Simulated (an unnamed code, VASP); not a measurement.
**Nb in VASP and in the unnamed code**

File POSCAR:

```
Nb
1.0
   -1.6362222516      1.6362222516      1.6362222516
    1.6362222516     -1.6362222516      1.6362222516
    1.6362222516      1.6362222516     -1.6362222516
Nb
1
Direct
    0.0000000000      0.0000000000      0.0000000000
```

Contents of INCAR.step1:

```
SYSTEM = Nb
ALGO = Normal
EDIFF = 1E-5
ENCUT = 550
GGA = PE
GGA_COMPAT = .FALSE.
ISMEAR = 0
LASPH = .TRUE.
LCHARG = .FALSE.
LREAL = .FALSE.
LWAVE = .TRUE.
NBANDS = 12
NELM = 120
PREC = Accurate
SIGMA = 0.1
```

Contents of INCAR.step2:

```
SYSTEM = Nb
ALGO = Normal
EDIFF = 1E-6
ENCUT = 550
GGA_COMPAT = .FALSE.
ISIF = 2
ISMEAR = 0
ISTART = 1
LASPH = .TRUE.
LCHARG = .FALSE.
LMIXTAU = .TRUE.
LREAL = .FALSE.
LWAVE = .FALSE.
METAGGA = R2SCAN
NBANDS = 12
NELM = 120
PREC = Accurate
SIGMA = 0.1
```

File KPOINTS:

```
k-points
0
G
  18 18 18
  0 0 0
```

Input for the unnamed code:

```yaml
crystal:
  lattice:
    - [-1.6362222516, 1.6362222516, 1.6362222516]
    - [1.6362222516, -1.6362222516, 1.6362222516]
    - [1.6362222516, 1.6362222516, -1.6362222516]
  atoms:
    - { symbol: Nb, position: [0.0, 0.0, 0.0] }
basis:
  ecutwfc: 500
kpoints:
  mp_grid: { grid: [18, 18, 18] }
  band_path:
    path:
      - [0.0, 0.0, 0.0]
      - [0.5, -0.5, 0.5]
      - [0.0, 0.0, 0.5]
      - [0.25, 0.25, 0.25]
    npoints: 1
hamiltonian:
  xc: r2scan
scf:
  occupations: { method: gaussian, width: 0.1 }
  n_extra_bands: 4
output:
  forces: true
  stress: true
  eigenvalues: true
```

Alike in both runs: task single point; functional r2SCAN; k mesh 18 × 18 × 18; occupations gaussian, width 0.1 eV; no spin polarisation.

|  | VASP | unnamed code |
| --- | --- | --- |
| version | VASP 6.6.1 | unnamed code |
| potentials or method | VASP PAW PBE potentials, release 64 (Nb_sv) | scalar-relativistic, plane waves, PAW |
| plane-wave cutoff (eV) | 550 | 500 |
| valence electrons in the cell | 13 | 13 |

|  | VASP | unnamed code | unnamed code less VASP |
| --- | --- | --- | --- |
| gap on the k mesh at the Fermi level (eV) | none | none | - |
| pressure (GPa) | 5.2 | 5.3 | +0.13 |

VASP's potentials were made for PBE, not for r2SCAN. A gap of «none» marks a metal or a gap that the smearing closes. With one functional, cell and mesh, what is left measures potentials, basis and numerics.

How long it took:

- unnamed code: 7.5 s of wall time on 1 thread of an Intel Xeon at 2.7 GHz, started by `dft run input.yaml --threads 1 --pin off --max-ram 2560MiB --backend cpu --events-out ev --progress --plain --runs-dir out`.

Each time is that of a single run on a shared host, so it is rough. A time includes anything else that the run computed. The unnamed code was a development build.
